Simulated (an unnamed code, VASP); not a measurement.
# One calculation of Mg, two programs

File INCAR:

```
PREC = Accurate
ENCUT = 600
EDIFF = 1E-6
ISMEAR = -1
SIGMA = 0.08
LREAL = F
LASPH = T
NELM = 120
ALGO = Normal
ISIF = 2
LWAVE = F
LCHARG = T
LELF = T
LVHAR = T
NBANDS = 7
GGA_COMPAT = F
```

Contents of KPOINTS:

```
regular mesh
0
Gamma
  15 15 15
```

Contents of POSCAR:

```
Mg
1.0
   -1.4103761656      1.4103761656      1.4103761656
    1.4103761656     -1.4103761656      1.4103761656
    1.4103761656      1.4103761656     -1.4103761656
Mg
1
Direct
    0.0000000000      0.0000000000      0.0000000000
```

Input for the unnamed code:

```yaml
crystal:
  lattice:
    - [-1.4103761656, 1.4103761656, 1.4103761656]
    - [1.4103761656, -1.4103761656, 1.4103761656]
    - [1.4103761656, 1.4103761656, -1.4103761656]
  atoms:
    - { symbol: Mg, position: [0.0, 0.0, 0.0] }
kpoints:
  mp_grid: { grid: [15, 15, 15] }
scf:
  occupations: { method: fermi_dirac, width: 0.08 }
hamiltonian:
  xc: lda
  pseudopotentials: { kind: all_electron, datasets: crystal }
output:
  forces: true
  stress: true
  eigenvalues: true
```

Change from the starting cell: volume scaled by 0.52, crystal datasets.

Alike in both runs: task single point; functional LDA; k mesh 15 × 15 × 15; occupations fermi-dirac, width 0.08 eV; no spin polarisation.

|  | VASP | unnamed code |
| --- | --- | --- |
| version | VASP 6.6.1 | unnamed code |
| potentials or method | VASP PAW LDA potentials, release 64 (Mg), cutoff 600 eV | all-electron PAW with datasets made for the crystal, scalar-relativistic |

```csv
,VASP,unnamed code,unnamed code less VASP
pressure (GPa),93.1,91.8,-1.30
```

LDA's correlation is that of Perdew and Zunger in VASP and of Perdew and Wang (1992) in the unnamed code. Both programs put the cell under a high pressure, so it lies far from rest at this level. The unnamed code ran all-electron here, and VASP with PAW potentials.

Noted on VASP's run: the cell as given lies far from equilibrium.

Time and hardware:

|  | unnamed code | VASP |
| --- | --- | --- |
| wall time | 2.2 s | not given |
| run on | 1 thread | 1 core |
| processor | Arm Neoverse V1 | Intel Xeon Platinum 8488C (Sapphire Rapids) |
| launch command | `dft run input.yaml --threads 1 --pin off --max-ram 2048MiB --backend cpu --events-out ev --progress --plain --runs-dir out` | `mpirun -np 1 vasp_std > vasp.out` |

Each time is that of a single run on a host shared with other jobs, which can slow it. A run may also have computed things that aren't shown. The unnamed code was a development build. These times show the scale of the cost.
